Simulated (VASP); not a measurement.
Cs, 2 atoms in the cell. It takes space group Fd-3m (No. 227, cubic). The conventional cell has a = 11.462 Å, b = 11.462 Å, c = 11.462 Å, α = 90.00°, β = 90.00°, γ = 90.00°. This isn't the form of Cs at room conditions, which is bcc.

* Program: VASP 6.6.1
* Task: single point
* Functional: PBE
* Potentials or basis: VASP PAW PBE potentials, release 64 (Cs_sv)
* Cutoff: 520 eV
* k mesh: 8 × 8 × 8
* Occupations: fermi-dirac, width 0.136057 eV
* Spin: no spin polarisation
* Dipole correction: no
* Further INCAR settings: ALGO = Normal; EDIFF = 1e-06; NBANDS = 16

Potentials or basis: VASP PAW PBE potentials, release 64 (Cs_sv).

Launch:

```sh
$ cat potpaw_PBE.64/Cs_sv/POTCAR > POTCAR
$ mpirun -np 1 vasp_std > vasp.out
```

Hardware: 1 thread of Intel(R) Xeon(R) 6975P-C (Granite Rapids), on a shared host.

Problem. How long does it take, and how much memory?

Solution. Run time: 82 s on 1 thread of Intel(R) Xeon(R) 6975P-C (Granite Rapids) (shared host), peak memory 0.54 GiB. Counts: scf iterations 12, k points 29.
